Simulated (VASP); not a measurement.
# SbP in VASP: G0W0 quasiparticle levels with LDA

Aim: the G0W0 quasiparticle levels of SbP with LDA.

Program: VASP 6.6.1. These are calculated values, not measurements. Logs are shortened: lines on timing, memory, paths and dates and some standing lists are left out, and cuts for length are marked.

## Step 1: The cell of the first run

The cell holds a slab with vacuum, 2 atoms: a = 3.715 Å, b = 3.715 Å, c = 26.490 Å, α = 90.00°, β = 90.00°, γ = 120.00°.

## Step 2: G0W0 quasiparticle levels, LDA

POSCAR

```
SbP
1.0
    3.7146189626      0.0000000000      0.0000000000
   -1.8573094813      3.2169543870      0.0000000000
    0.0000000000      0.0000000000     26.4897170738
P Sb
1 1
Direct
    0.3333333333      0.6666666667      0.3195617670
    0.6666666667      0.3333333333      0.3729657706
```

INCAR.step1

```
SYSTEM = SbP
ALGO     = Normal         ! electronic algorithm
EDIFF    = 1E-8           ! SCF threshold, eV
ENCUT    = 500            ! plane-wave cutoff, eV
ISMEAR   = 0              ! smearing method
LASPH    = .TRUE.         ! aspherical terms in the spheres
LCHARG   = .FALSE.        ! write CHGCAR
LREAL    = .FALSE.        ! projectors in reciprocal space
LWAVE    = .TRUE.         ! write WAVECAR
NELM     = 100            ! most SCF steps
PREC     = Accurate       ! precision mode
SIGMA    = 0.01           ! smearing width, eV
```

INCAR.step2

```
SYSTEM = SbP
ALGO     = Exact          ! electronic algorithm
EDIFF    = 1E-8           ! SCF threshold, eV
ENCUT    = 500            ! plane-wave cutoff, eV
ISMEAR   = 0              ! smearing method
ISTART   = 1            
LASPH    = .TRUE.         ! aspherical terms in the spheres
LCHARG   = .FALSE.        ! write CHGCAR
LOPTICS  = .TRUE.         ! frequency-dependent dielectric function
LREAL    = .FALSE.        ! projectors in reciprocal space
LWAVE    = .TRUE.         ! write WAVECAR
NBANDS   = 51             ! bands
NELM     = 1              ! most SCF steps
PREC     = Accurate       ! precision mode
SIGMA    = 0.01           ! smearing width, eV
```

INCAR.step3

```
SYSTEM = SbP
ALGO     = EVGW0          ! electronic algorithm
EDIFF    = 1E-8           ! SCF threshold, eV
ENCUT    = 500            ! plane-wave cutoff, eV
ENCUTGW  = 60.0           ! cutoff of the response function
ISMEAR   = 0              ! smearing method
ISTART   = 1            
LASPH    = .TRUE.         ! aspherical terms in the spheres
LCHARG   = .FALSE.        ! write CHGCAR
LREAL    = .FALSE.        ! projectors in reciprocal space
LWAVE    = .FALSE.        ! write WAVECAR
NBANDS   = 51             ! bands
NBANDSGW = 18           
NELMGW   = 1            
NOMEGA   = 48             ! frequency points
PREC     = Accurate       ! precision mode
PRECFOCK = Fast         
SIGMA    = 0.01           ! smearing width, eV
```

KPOINTS

```
k-points
0
G
  6 6 1
  0 0 0
```

Potentials or basis: VASP PAW LDA potentials, release 64 (P_GW, Sb_d_GW).

Launch:

```sh
> cat potpaw_LDA.64/P_GW/POTCAR potpaw_LDA.64/Sb_d_GW/POTCAR > POTCAR
> cp INCAR.step1 INCAR
> mpirun -np 1 vasp_std > vasp.out
> cp INCAR.step2 INCAR
> mpirun -np 1 vasp_std > vasp.out
> cp INCAR.step3 INCAR
> mpirun -np 1 vasp_std > vasp.out
```

OUTCAR:

```text
SYSTEM = SbP
   EDIFF = 1E-8
   ENCUT = 500
   ENCUTGW = 60.0
   ISMEAR = 0
   ISTART = 1
   LASPH = .TRUE.
   LREAL = .FALSE.
   NELMGW = 1
   PREC = Accurate
   PRECFOCK = Fast

 ion  position               nearest neighbor table
   1  0.333  0.667  0.320-   2 2.57   2 2.57   2 2.57
   2  0.667  0.333  0.373-   1 2.57   1 2.57   1 2.57

  LATTYP: Found a hexagonal cell.
 ALAT       =     3.7146189626
 C/A-ratio  =     7.1312070876

  Lattice vectors:

 A1 = (   3.7146189626,   0.0000000000,   0.0000000000)
 A2 = (  -1.8573094813,   3.2169543870,   0.0000000000)
 A3 = (   0.0000000000,   0.0000000000,  26.4897170738)

Analysis of symmetry for initial positions (statically):
=====================================================================
 Subroutine PRICEL returns:
 Original cell was already a primitive cell.

 Routine SETGRP: Setting up the symmetry group for a
 hexagonal supercell.

 Subroutine GETGRP returns: Found  6 space group operations
 (whereof  6 operations were pure point group operations)
 out of a pool of 24 trial point group operations.

The static configuration has the point symmetry C_3v.

Analysis of symmetry for dynamics (positions and initial velocities):
=====================================================================
 Subroutine PRICEL returns:
 Original cell was already a primitive cell.

 Routine SETGRP: Setting up the symmetry group for a
 hexagonal supercell.

 Subroutine GETGRP returns: Found  6 space group operations
 (whereof  6 operations were pure point group operations)
 out of a pool of 24 trial point group operations.

The dynamic configuration has the point symmetry C_3v.

 Subroutine INISYM returns: Found  6 space group operations
 (whereof  6 operations are pure point group operations),
 and found     1 'primitive' translations

----------------------------------------------------------------------------------------

                                     Primitive cell

  volume of cell :     316.5458

  direct lattice vectors                    reciprocal lattice vectors
     3.714618963  0.000000000  0.000000000     0.269206616  0.155426512  0.000000000
    -1.857309481  3.216954387  0.000000000     0.000000000  0.310853024  0.000000000
     0.000000000  0.000000000 26.489717074     0.000000000  0.000000000  0.037750498

  length of vectors
     3.714618963  3.714618963 26.489717074     0.310853024  0.310853024  0.037750498

  position of ions in fractional coordinates (direct lattice)
     0.333333333  0.666666667  0.319561767
     0.666666667  0.333333333  0.372965771

  ion indices of the primitive-cell ions
   primitive index   ion index
                 1           1
                 2           2

----------------------------------------------------------------------------------------

 KPOINTS: k-points

Automatic generation of k-mesh.
 Grid dimensions read from file:
 generate k-points for:    6    6    1

 Generating k-lattice:

  Cartesian coordinates                     Fractional coordinates (reciprocal lattice)
     0.044867769  0.025904419  0.000000000     0.166666667  0.000000000  0.000000000
     0.000000000  0.051808837  0.000000000     0.000000000  0.166666667  0.000000000
     0.000000000  0.000000000  0.037750498     0.000000000  0.000000000  1.000000000

  Length of vectors
     0.051808837  0.051808837  0.037750498

  Shift w.r.t. Gamma in fractional coordinates (k-lattice)
     0.000000000  0.000000000  0.000000000

 Subroutine IBZKPT returns following result:
 ===========================================

 Found      7 irreducible k-points:

 Following reciprocal coordinates:
            Coordinates               Weight
  0.000000  0.000000  0.000000      1.000000
  0.166667 -0.000000  0.000000      6.000000
  0.333333  0.000000  0.000000      6.000000
  0.500000  0.000000  0.000000      3.000000
  0.166667  0.166667  0.000000      6.000000
  0.333333  0.166667  0.000000     12.000000
  0.333333  0.333333  0.000000      2.000000
   k-points           NKPTS =      7   k-points in BZ     NKDIM =     36   number of bands    NBANDS=     51
   number of dos      NEDOS =    301   number of ions     NIONS =      2
   total plane-waves  NPLWV = 153664
   dimension x,y,z NGX =    28 NGY =   28 NGZ =  196
   dimension x,y,z NGXF=    56 NGYF=   56 NGZF=  392
   ions per type =               1   1
   NGX,Y,Z   is equivalent  to a cutoff of  12.53, 12.53, 12.30 a.u.
   NGXF,Y,Z  is equivalent  to a cutoff of  25.06, 25.06, 24.60 a.u.
 SYSTEM =  SbP
   PREC   = accura    normal or accurate (medium, high low for compatibility)
   ISTART =      1    job   : 0-new  1-cont  2-samecut
   ICHARG =      0    charge: 1-file 2-atom 10-const
   ISPIN  =      1    spin polarized calculation?
   LNONCOLLINEAR =      F non collinear calculations
   LSORBIT =      F    spin-orbit coupling
   LASPH  =      T    aspherical Exc in radial PAW
   ENCUT  =  500.0 eV  36.75 Ry    6.06 a.u.   6.77  6.77 48.30*2*pi/ulx,y,z
   NELM   =     60;   NELMIN=  2; NELMDL=  0     # of ELM steps
   EDIFF  = 0.1E-07   stopping-criterion for ELM
   LREAL  =      F    real-space projection
   EDIFFG = 0.1E-06   stopping-criterion for IOM
   NSW    =      0    number of steps for IOM
   IBRION =     -1    ionic relax: 0-MD 1-quasi-New 2-CG
   NFREE  =      0    steps in history (QN), initial steepest desc. (CG)
   ISIF   =      0    stress and relaxation
   ISYM   =      3    0-nonsym 1-usesym 2-fastsym
   POTIM  = 0.5000    time-step for ionic-motion
   TEBEG  =    0.0;   TEEND  =   0.0 temperature during run
   PSTRESS=    0.0 pullay stress
   NELECT =      20.0000    total number of electrons
   NUPDOWN=      -1.0000    fix difference up-down
   EMIN   =  10.00;   EMAX   =-10.00  energy-range for DOS
   EFERMI =   0.00;   METHOD = LEGACY
   ISMEAR =     0;   SIGMA  =   0.01  broadening in eV -4-tet -1-fermi 0-gaus
   EFERMI_NEDOS =   21; number of points for ismear=-14 and -15
   IALGO  =     38    algorithm
   IMIX   =      4    mixing-type and parameters
     AMIX     =   0.40;   BMIX     =  1.00
     AMIX_MAG =   1.60;   BMIX_MAG =  1.00
  volume/ion in A,a.u.               =     158.27      1068.08
  Fermi-wavevector in a.u.,A,eV,Ry     =   0.652038  1.232172  5.784559  0.425153
  Thomas-Fermi vector in A             =   1.721830
   LORBIT       =      0    0 simple, 1 ext, 2 COOP (PROOUT), +10 PAW based schemes
   GGA     = CA    functional components
   LHFCALC =     T    Hartree Fock is set to
   PRECFOCK=fast      Normal, Fast or Accurate (Low or Medium for compatibility)
   ENCUT4O =  -1.0   cutoff for four orbital integrals eV
   NKREDX  =     1    reduce k-point grid by
   NKREDY  =     1    reduce k-point grid by
   NKREDZ  =     1    reduce k-point grid by
   AEXX    =    1.0000 exact exchange contribution
   HFSCREEN=    0.0000 screening length (either q_TF or 0.3 A-1)
   HFSCREENC=   0.0000 screening length for correlation (either q_TF or 0.3 A-1)
   ENCUTFOCK=  -1.0 apply spherical cutoff to Coloumb kernel
   IVDW    =     0    specifies the selected vdW correction
   LEPSILON=     F    determine dielectric tensor
   LRPA    =     F    only Hartree local field effects (RPA)
   LRPAFORCE           =     F    calculate RPA forces
   ENCUTGW             =  60.0    cutoff for response function in eV
   ENCUTGWSOFT         =  48.0    soft cutoff for Coulomb kernel in GW response function in eV
   ENCUTLF             =  -1.0    cutoff for local field effects
   NELMGW              =     1    number of iterations in solving QP/BSE equation
   NELMHF              =     1    number of iterations in the inner HF iteration
   NKREDLFX            =     1    NKREDLFY  =   1   NKREDLFZ  =   1
 non-spin polarized calculation
 Gauss-broadening in eV      SIGMA  =   0.01
  energy-cutoff  :      500.00
  volume of cell :      316.55
 maximum number of plane-waves:      8077
 NGX is ok and might be reduce to    28
  NGX = 16; NGY = 16; NGZ =120
   NGX = 13   NGY = 13   NGZ = 97
 maximum number of plane-waves:       346
 NGX is ok and might be reduce to    10

 QP shifts <psi_nk| G(iteration)W_0 |psi_nk>: iteration 1
 for sc-GW calculations column KS-energies equals QP-energies in previous step
 and V_xc(KS)=  KS-energies - (<T + V_ion + V_H > + <T+V_H+V_ion>^1  + <V_x>^1)

 k-point   1 :       0.0000    0.0000    0.0000
  band No.  KS-energies  QP-energies   sigma(KS)   V_xc(KS)     V^pw_x(r,r')   Z            occupation Imag(sigma)

      1     -32.4671     -35.4099     -22.9102     -18.5186     -28.9177       0.6701       2.0000       0.4297
      2     -32.4671     -35.4099     -22.9102     -18.5186     -28.9177       0.6701       2.0000       0.4297
      3     -32.3845     -35.3857     -22.9439     -18.5421     -28.9525       0.6818       2.0000       0.4055
      4     -32.3845     -35.3857     -22.9439     -18.5421     -28.9525       0.6818       2.0000       0.4055
      5     -32.3672     -35.2677     -22.9022     -18.5216     -28.9240       0.6621       2.0000       0.4012
      6     -16.5967     -16.4221     -11.6627     -11.9299     -18.7696       0.6535       2.0000       1.6652
[... 10 lines left out ...]
     17       2.0311       1.6567      -1.0539      -0.6420      -0.2230       0.9087       0.0000      -0.0635
     18       2.7378       2.5270      -1.4380      -1.2024      -0.4451       0.8948       0.0000      -0.0823

 k-point   2 :       0.1667   -0.0000    0.0000
  band No.  KS-energies  QP-energies   sigma(KS)   V_xc(KS)     V^pw_x(r,r')   Z            occupation Imag(sigma)

      1     -32.4681     -35.3972     -22.9077     -18.5173     -28.9175       0.6672       2.0000       0.4332
      2     -32.4603     -35.4216     -22.9161     -18.5251     -28.9231       0.6744       2.0000       0.4269
      3     -32.3878     -35.3576     -22.9414     -18.5381     -28.9507       0.6744       2.0000       0.4100
      4     -32.3852     -35.3804     -22.9427     -18.5411     -28.9512       0.6805       2.0000       0.4056
      5     -32.3632     -35.2853     -22.9057     -18.5258     -28.9271       0.6671       2.0000       0.3990
      6     -16.2374     -16.0901     -11.7396     -11.9647     -18.6575       0.6544       2.0000       1.5662
[... 10 lines left out ...]
     17       2.4299       2.0668      -1.0815      -0.6816      -0.2343       0.9080       0.0000      -0.0671
     18       2.9224       3.2928      -3.0804      -3.5119      -1.5307       0.8584       0.0000      -0.1438

 k-point   3 :       0.3333    0.0000    0.0000
  band No.  KS-energies  QP-energies   sigma(KS)   V_xc(KS)     V^pw_x(r,r')   Z            occupation Imag(sigma)
[... 67 lines left out ...]
      1     -32.4662     -35.4252     -22.9083     -18.5181     -28.9218       0.6740       2.0000       0.4418
      2     -32.4449     -35.4385     -22.9280     -18.5393     -28.9342       0.6821       2.0000       0.4217
      3     -32.3957     -35.3351     -22.9345     -18.5289     -28.9446       0.6672       2.0000       0.4197
      4     -32.3888     -35.3511     -22.9378     -18.5365     -28.9467       0.6730       2.0000       0.4078
      5     -32.3512     -35.3215     -22.9149     -18.5381     -28.9360       0.6787       2.0000       0.3929
      6     -14.3199     -14.2331     -12.0915     -12.2211     -18.1604       0.6696       2.0000       1.2109
[... 10 lines left out ...]
     17       4.3893       5.2022      -4.1711      -5.1548      -2.0258       0.8264       0.0000      -0.2778
     18       4.5428       4.6896      -2.2589      -2.4270      -0.8655       0.8728       0.0000      -0.1643

 k-point   7 :       0.3333    0.3333    0.0000
  band No.  KS-energies  QP-energies   sigma(KS)   V_xc(KS)     V^pw_x(r,r')   Z            occupation Imag(sigma)

      1     -32.4577     -35.4244     -22.9203     -18.5276     -28.9335       0.6754       2.0000       0.4423
      2     -32.4501     -35.4140     -22.9183     -18.5331     -28.9253       0.6759       2.0000       0.4221
      3     -32.3931     -35.3404     -22.9349     -18.5317     -28.9444       0.6693       2.0000       0.4143
      4     -32.3931     -35.3404     -22.9349     -18.5317     -28.9444       0.6693       2.0000       0.4143
      5     -32.3499     -35.3354     -22.9150     -18.5389     -28.9362       0.6822       2.0000       0.3925
      6     -13.3899     -13.3133     -12.1700     -12.2841     -18.1792       0.6717       2.0000       1.1230
[... 10 lines left out ...]
     17       4.6620       5.9890      -5.5033      -7.1755      -2.6859       0.7936       0.0000      -0.4200
     18       5.3938       6.5595      -4.7757      -6.2261      -2.1715       0.8037       0.0000      -0.3618
```

It took 1.7 h on 1 thread of Intel Xeon 6975P-C (Granite Rapids), shared host; peak memory 11 GiB.

Results:

```yaml
Quasiparticle_gap: 2.89 eV
Least_direct_quasiparticle_gap: 3.54 eV
Band_gap_of_the_starting_levels_on_the_mesh: 1.69 eV
Least_direct_gap_of_the_starting_levels_on_the_mesh: 2.08 eV
```

Caveat: bands, screening cutoff and mesh are small and nothing is extrapolated, so the quasiparticle values aren't converged; spin-orbit coupling is left out, which moves the levels of the heavy elements.
